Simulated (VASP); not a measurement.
# SiC3 (R3m) in VASP: G0W0 quasiparticle levels with PBE

Aim: the G0W0 quasiparticle levels of SiC3 with PBE.

Everything below comes from runs of VASP 6.6.1. Logs are shortened: lines on timing, memory, paths and dates and some standing lists are left out, and cuts for length are marked.

**1. The cell of the first run**

The structure is trigonal, space group R3m (No. 160). The conventional cell has a = 2.831 Å, b = 2.831 Å, c = 14.010 Å, α = 90.00°, β = 90.00°, γ = 120.00°. Within 2.3 Å of C (site symmetry 3m) lie 3 C at 1.72 Å and 1 Si at 1.89 Å. Within 2.0 Å of C (site symmetry 3m) lie 1 C at 1.54 Å and 3 Si at 1.79 Å. C (site symmetry 3m) has 4 C at 1.54 to 1.72 Å within 2.0 Å. Si (site symmetry 3m) has 4 C at 1.79 to 1.89 Å within 2.4 Å.

**2. G0W0 quasiparticle levels, PBE**

POSCAR

```
SiC3
1.0
    1.4154339597      0.8172011777      4.6700734294
   -1.4154339597      0.8172011777      4.6700734294
    0.0000000000     -1.6344023553      4.6700734294
C Si
3 1
Direct
    1.0082378924      0.0082378924      0.0082378924
    0.4889604674      0.4889604674      0.4889604674
    0.3791724034      0.3791724034      0.3791724034
    0.8736292368      0.8736292368      0.8736292368
```

INCAR.step1

```
SYSTEM = SiC3
PREC     = Accurate       ! precision mode
ENCUT    = 500            ! plane-wave cutoff, eV
EDIFF    = 1E-8           ! SCF threshold, eV
ISMEAR   = 0              ! smearing method
SIGMA    = 0.01           ! smearing width, eV
LREAL    = .FALSE.        ! projectors in reciprocal space
LASPH    = .TRUE.         ! aspherical terms in the spheres
NELM     = 80             ! most SCF steps
ALGO     = Normal         ! electronic algorithm
LWAVE    = .TRUE.         ! write WAVECAR
LCHARG   = .FALSE.        ! write CHGCAR
GGA      = PE             ! functional
```

INCAR.step2

```
SYSTEM = SiC3
PREC     = Accurate       ! precision mode
ENCUT    = 500            ! plane-wave cutoff, eV
EDIFF    = 1E-8           ! SCF threshold, eV
ISMEAR   = 0              ! smearing method
SIGMA    = 0.01           ! smearing width, eV
LREAL    = .FALSE.        ! projectors in reciprocal space
LASPH    = .TRUE.         ! aspherical terms in the spheres
NELM     = 1              ! most SCF steps
ALGO     = Exact          ! electronic algorithm
LWAVE    = .TRUE.         ! write WAVECAR
LCHARG   = .FALSE.        ! write CHGCAR
GGA      = PE             ! functional
NBANDS   = 38             ! bands
LOPTICS  = .TRUE.         ! frequency-dependent dielectric function
ISTART   = 1
```

INCAR.step3

```
SYSTEM = SiC3
PREC     = Accurate       ! precision mode
ENCUT    = 500            ! plane-wave cutoff, eV
EDIFF    = 1E-8           ! SCF threshold, eV
ISMEAR   = 0              ! smearing method
SIGMA    = 0.01           ! smearing width, eV
LREAL    = .FALSE.        ! projectors in reciprocal space
LASPH    = .TRUE.         ! aspherical terms in the spheres
ALGO     = EVGW0          ! electronic algorithm
LWAVE    = .FALSE.        ! write WAVECAR
LCHARG   = .FALSE.        ! write CHGCAR
GGA      = PE             ! functional
NELMGW   = 1            
NBANDS   = 38             ! bands
ENCUTGW  = 60.0           ! cutoff of the response function
NOMEGA   = 48             ! frequency points
PRECFOCK = Fast         
ISTART   = 1            
NBANDSGW = 16
```

KPOINTS

```
Automatic mesh
0
G
  6 6 6
  0 0 0
```

Potentials or basis: VASP PAW PBE potentials, release 64 (C_GW, Si_GW).

Run with:

```bash
> cat potpaw_PBE.64/C_GW/POTCAR potpaw_PBE.64/Si_GW/POTCAR > POTCAR
> cp INCAR.step1 INCAR
> mpirun -np 1 vasp_std > vasp.out
> cp INCAR.step2 INCAR
> mpirun -np 1 vasp_std > vasp.out
> cp INCAR.step3 INCAR
> mpirun -np 1 vasp_std > vasp.out
```

OUTCAR:

```text
SYSTEM = SiC3
   PREC = Accurate
   ENCUT = 500
   EDIFF = 1E-8
   ISMEAR = 0
   LREAL = .FALSE.
   LASPH = .TRUE.
   GGA = PE
   NELMGW = 1
   ENCUTGW = 60.0
   PRECFOCK = Fast
   ISTART = 1

 ion  position               nearest neighbor table
   1  0.008  0.008  0.008-   3 1.72   3 1.72   3 1.72   4 1.89
   2  0.489  0.489  0.489-   3 1.54   4 1.79   4 1.79   4 1.79
   3  0.379  0.379  0.379-   2 1.54   1 1.72   1 1.72   1 1.72
   4  0.874  0.874  0.874-   2 1.79   2 1.79   2 1.79   1 1.89

  LATTYP: Found a trigonal (rhomboedric) cell.
 ALAT       =     4.9478133448
 COS(alpha) =     0.8363249046

  Lattice vectors:

 A1 = (   1.4154339597,   0.8172011777,   4.6700734294)
 A2 = (  -1.4154339597,   0.8172011777,   4.6700734294)
 A3 = (   0.0000000000,  -1.6344023553,   4.6700734294)

Analysis of symmetry for initial positions (statically):
=====================================================================
 Subroutine PRICEL returns:
 Original cell was already a primitive cell.

 Routine SETGRP: Setting up the symmetry group for a
 trigonal (rhombohedral) supercell.

 Subroutine GETGRP returns: Found  6 space group operations
 (whereof  6 operations were pure point group operations)
 out of a pool of 12 trial point group operations.

The static configuration has the point symmetry C_3v.

Analysis of symmetry for dynamics (positions and initial velocities):
=====================================================================
 Subroutine PRICEL returns:
 Original cell was already a primitive cell.

 Routine SETGRP: Setting up the symmetry group for a
 trigonal (rhombohedral) supercell.

 Subroutine GETGRP returns: Found  6 space group operations
 (whereof  6 operations were pure point group operations)
 out of a pool of 12 trial point group operations.

The dynamic configuration has the point symmetry C_3v.

 Subroutine INISYM returns: Found  6 space group operations
 (whereof  6 operations are pure point group operations),
 and found     1 'primitive' translations

----------------------------------------------------------------------------------------

                                     Primitive cell

  volume of cell :      32.4111

  direct lattice vectors                    reciprocal lattice vectors
     1.415433960  0.817201178  4.670073429     0.353248554  0.203948148  0.071376465
    -1.415433960  0.817201178  4.670073429    -0.353248554  0.203948148  0.071376465
     0.000000000 -1.634402355  4.670073429     0.000000000 -0.407896296  0.071376465

  length of vectors
     4.947813345  4.947813345  4.947813345     0.414094178  0.414094178  0.414094178

  position of ions in fractional coordinates (direct lattice)
     0.008237892  0.008237892  0.008237892
     0.488960467  0.488960467  0.488960467
     0.379172403  0.379172403  0.379172403
     0.873629237  0.873629237  0.873629237

  ion indices of the primitive-cell ions
   primitive index   ion index
                 1           1
                 2           2
                 3           3
                 4           4

----------------------------------------------------------------------------------------

 KPOINTS: Automatic mesh

Automatic generation of k-mesh.
 Grid dimensions read from file:
 generate k-points for:    6    6    6

 Generating k-lattice:

  Cartesian coordinates                     Fractional coordinates (reciprocal lattice)
     0.058874759  0.033991358  0.011896078     0.166666667  0.000000000  0.000000000
    -0.058874759  0.033991358  0.011896078     0.000000000  0.166666667  0.000000000
     0.000000000 -0.067982716  0.011896078    -0.000000000 -0.000000000  0.166666667

  Length of vectors
     0.069015696  0.069015696  0.069015696

  Shift w.r.t. Gamma in fractional coordinates (k-lattice)
     0.000000000  0.000000000  0.000000000

 Subroutine IBZKPT returns following result:
 ===========================================

 Found     32 irreducible k-points:

 Following reciprocal coordinates:
            Coordinates               Weight
  0.000000  0.000000  0.000000      1.000000
  0.166667  0.000000 -0.000000      6.000000
  0.333333  0.000000  0.000000      6.000000
  0.500000  0.000000  0.000000      3.000000
  0.166667  0.166667 -0.000000      6.000000
  0.333333  0.166667  0.000000     12.000000
[... 16 lines left out ...]
  0.500000  0.500000  0.166667      6.000000
 -0.333333  0.500000  0.166667     12.000000
 [... further k-points ...]
   k-points           NKPTS =     32   k-points in BZ     NKDIM =    216   number of bands    NBANDS=     38
   number of dos      NEDOS =    301   number of ions     NIONS =      4
   total plane-waves  NPLWV =  46656
   dimension x,y,z NGX =    36 NGY =   36 NGZ =   36
   dimension x,y,z NGXF=    72 NGYF=   72 NGZF=   72
   ions per type =               3   1
   NGX,Y,Z   is equivalent  to a cutoff of  12.10, 12.10, 12.10 a.u.
   NGXF,Y,Z  is equivalent  to a cutoff of  24.19, 24.19, 24.19 a.u.
 SYSTEM =  SiC3
   PREC   = accura    normal or accurate (medium, high low for compatibility)
   ISTART =      1    job   : 0-new  1-cont  2-samecut
   ICHARG =      0    charge: 1-file 2-atom 10-const
   ISPIN  =      1    spin polarized calculation?
   LNONCOLLINEAR =      F non collinear calculations
   LSORBIT =      F    spin-orbit coupling
   LASPH  =      T    aspherical Exc in radial PAW
   ENCUT  =  500.0 eV  36.75 Ry    6.06 a.u.   9.02  9.02  9.02*2*pi/ulx,y,z
   NELM   =     60;   NELMIN=  2; NELMDL=  0     # of ELM steps
   EDIFF  = 0.1E-07   stopping-criterion for ELM
   LREAL  =      F    real-space projection
   EDIFFG = 0.1E-06   stopping-criterion for IOM
   NSW    =      0    number of steps for IOM
   IBRION =     -1    ionic relax: 0-MD 1-quasi-New 2-CG
   NFREE  =      0    steps in history (QN), initial steepest desc. (CG)
   ISIF   =      0    stress and relaxation
   ISYM   =      3    0-nonsym 1-usesym 2-fastsym
   POTIM  = 0.5000    time-step for ionic-motion
   TEBEG  =    0.0;   TEEND  =   0.0 temperature during run
   PSTRESS=    0.0 pullay stress
   NELECT =      16.0000    total number of electrons
   NUPDOWN=      -1.0000    fix difference up-down
   EMIN   =  10.00;   EMAX   =-10.00  energy-range for DOS
   EFERMI =   0.00;   METHOD = LEGACY
   ISMEAR =     0;   SIGMA  =   0.01  broadening in eV -4-tet -1-fermi 0-gaus
   EFERMI_NEDOS =   21; number of points for ismear=-14 and -15
   IALGO  =     38    algorithm
   IMIX   =      4    mixing-type and parameters
     AMIX     =   0.40;   BMIX     =  1.00
     AMIX_MAG =   1.60;   BMIX_MAG =  1.00
  volume/ion in A,a.u.               =       8.10        54.68
  Fermi-wavevector in a.u.,A,eV,Ry     =   1.293849  2.445020 22.776773  1.674046
  Thomas-Fermi vector in A             =   2.425469
   LORBIT       =      0    0 simple, 1 ext, 2 COOP (PROOUT), +10 PAW based schemes
   GGA     = PE    functional components
   LHFCALC =     T    Hartree Fock is set to
   PRECFOCK=fast      Normal, Fast or Accurate (Low or Medium for compatibility)
   ENCUT4O =  -1.0   cutoff for four orbital integrals eV
   NKREDX  =     1    reduce k-point grid by
   NKREDY  =     1    reduce k-point grid by
   NKREDZ  =     1    reduce k-point grid by
   AEXX    =    1.0000 exact exchange contribution
   HFSCREEN=    0.0000 screening length (either q_TF or 0.3 A-1)
   HFSCREENC=   0.0000 screening length for correlation (either q_TF or 0.3 A-1)
   ENCUTFOCK=  -1.0 apply spherical cutoff to Coloumb kernel
   IVDW    =     0    specifies the selected vdW correction
   LEPSILON=     F    determine dielectric tensor
   LRPA    =     F    only Hartree local field effects (RPA)
   LRPAFORCE           =     F    calculate RPA forces
   ENCUTGW             =  60.0    cutoff for response function in eV
   ENCUTGWSOFT         =  48.0    soft cutoff for Coulomb kernel in GW response function in eV
   ENCUTLF             =  -1.0    cutoff for local field effects
   NELMGW              =     1    number of iterations in solving QP/BSE equation
   NELMHF              =     1    number of iterations in the inner HF iteration
   NKREDLFX            =     1    NKREDLFY  =   1   NKREDLFZ  =   1
 non-spin polarized calculation
 Gauss-broadening in eV      SIGMA  =   0.01
  energy-cutoff  :      500.00
  volume of cell :       32.41
 maximum number of plane-waves:       836
  NGX = 20; NGY = 20; NGZ = 20
   NGX = 17   NGY = 17   NGZ = 17
 maximum number of plane-waves:        37
 NGX is ok and might be reduce to    14

 QP shifts <psi_nk| G(iteration)W_0 |psi_nk>: iteration 1
 for sc-GW calculations column KS-energies equals QP-energies in previous step
 and V_xc(KS)=  KS-energies - (<T + V_ion + V_H > + <T+V_H+V_ion>^1  + <V_x>^1)

 k-point   1 :       0.0000    0.0000    0.0000
  band No.  KS-energies  QP-energies   sigma(KS)   V_xc(KS)     V^pw_x(r,r')   Z            occupation Imag(sigma)

      1      -9.5411     -10.2479     -14.7763     -13.7934     -23.4719       0.7191       2.0000       1.4916
      2      -4.8263      -5.3619     -15.0625     -14.3375     -22.5199       0.7386       2.0000       0.9293
      3      -2.3721      -2.8707     -13.9727     -13.3011     -19.8679       0.7424       2.0000       0.5301
      4       6.1045       6.2907     -15.1103     -15.3454     -18.3466       0.7917       2.0000       0.1006
      5       6.1045       6.2907     -15.1103     -15.3454     -18.3466       0.7917       2.0000       0.1006
      6       7.9599       8.2442     -15.1551     -15.5087     -17.9905       0.8039       2.0000       0.0827
[... 8 lines left out ...]
     15      17.5504      18.7849     -10.3231     -11.8539      -5.6602       0.8064       0.0000      -0.1488
     16      22.0627      23.3656     -10.7489     -12.4175      -4.7344       0.7809       0.0000      -0.3736

 k-point   2 :       0.1667    0.0000   -0.0000
  band No.  KS-energies  QP-energies   sigma(KS)   V_xc(KS)     V^pw_x(r,r')   Z            occupation Imag(sigma)

      1      -8.9864      -9.6719     -14.8176     -13.8685     -23.3606       0.7223       2.0000       1.4122
      2      -4.4433      -4.9676     -15.0455     -14.3349     -22.3569       0.7378       2.0000       0.8689
      3      -1.7832      -2.2552     -14.1748     -13.5413     -19.9251       0.7452       2.0000       0.4739
      4       3.8397       3.7719     -14.7853     -14.6980     -18.5738       0.7770       2.0000       0.1405
      5       5.4333       5.5578     -14.9849     -15.1428     -18.3389       0.7888       2.0000       0.1081
      6       6.6468       6.6737     -14.7735     -14.8074     -17.9739       0.7925       2.0000       0.1065
[... 8 lines left out ...]
     15      18.8883      20.2496     -10.5622     -12.2722      -5.5325       0.7961       0.0000      -0.2025
     16      22.0129      23.3878     -10.3208     -12.0655      -4.5758       0.7880       0.0000      -0.3654
[... 421 lines left out ...]
 k-point  24 :      -0.3333    0.5000    0.1667
  band No.  KS-energies  QP-energies   sigma(KS)   V_xc(KS)     V^pw_x(r,r')   Z            occupation Imag(sigma)

      1      -5.6657      -6.1703     -15.4841     -14.7951     -23.1959       0.7323       2.0000       0.9153
      2      -3.6125      -4.1326     -14.8971     -14.1925     -21.8526       0.7381       2.0000       0.7585
      3      -1.4661      -1.8825     -14.5765     -14.0152     -20.3820       0.7419       2.0000       0.4372
      4       0.5448       0.1283     -14.4404     -13.8885     -19.6653       0.7546       2.0000       0.3608
      5       2.5816       2.3588     -14.2748     -13.9851     -18.3612       0.7693       2.0000       0.1819
      6       3.7309       3.6658     -15.0086     -14.9250     -18.9424       0.7783       2.0000       0.1427
[... 8 lines left out ...]
     15      20.9930      22.8440     -12.1715     -14.5911      -6.1102       0.7650       0.0000      -0.3562
     16      22.3213      24.0180     -11.5056     -13.7019      -5.5136       0.7725       0.0000      -0.3884

 [... further k-points ...]
```

Run time: 19 min. Hardware: 1 thread of Intel Xeon Platinum 8259CL at 2.50GHz (Skylake/Cascade Lake), shared host; peak memory 0.55 GiB.

What came out:

```
Quasiparticle gap                                   : 2.09 eV
Least direct quasiparticle gap                      : 3.93 eV
Band gap of the starting levels on the mesh         : 1.58 eV
Least direct gap of the starting levels on the mesh : 3.21 eV
```

Caveat: the k points lie up to 0.43 Å⁻¹ apart; bands, screening cutoff and mesh are small and nothing is extrapolated, so the quasiparticle values aren't converged.
